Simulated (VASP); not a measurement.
Crystal: InAs.

```
In As
1.0
     0.00000    3.05000    3.05000
     3.05000    0.00000    3.05000
     3.05000    3.05000    0.00000
In As
1 1
Direct
  0.00000 0.00000 0.00000
  0.25000 0.25000 0.25000
```

* Program: VASP 6.6.1
* Task: relaxation of cell and atoms
* Functional: LDA
* Potentials or basis: VASP PAW LDA potentials, release 64 (In_d, As)
* Cutoff: 500 eV
* k mesh: 12 × 12 × 12
* Occupations: gaussian, width 0.1 eV
* Spin: no spin polarisation

At the start: pressure -1.9 GPa; volume 28.37 Å³/atom.

Q: How do energy, volume and symmetry change on relaxing?

A: Over 3 steps the energy falls by 5.8 meV/atom and the volume is 27.42 Å³/atom (-3.3 %); space group F-43m (No. 216, to 0.1 Å) before and after.

Step by step:
| step | energy change (eV) | largest force (eV/Å) | pressure (GPa) | volume (Å³) |
| --- | --- | --- | --- | --- |
| 1 | 0.0000 | 0.0000 | -1.90 | 56.75 |
| 2 | -0.0092 | 0.0000 | 0.93 | 54.03 |
| 3 | -0.0116 | 0.0000 | -0.01 | 54.85 |

Final structure:
```yaml
crystal:
  lattice:
    - [0.00000, 3.01564, 3.01564]
    - [3.01564, 0.00000, 3.01564]
    - [3.01564, 3.01564, 0.00000]
  atoms:
    - { symbol: In, position: [0.00000, 0.00000, 0.00000] }
    - { symbol: As, position: [0.25000, 0.25000, 0.25000] }
```

Cost: the LDA cell relaxation behind this (2 atoms in its input) took 49 s of wall time on one MPI rank of Intel Xeon 8481C. The command was `mpirun -np 1 vasp_std > vasp.out`. The host was shared with other jobs, which can slow a run.
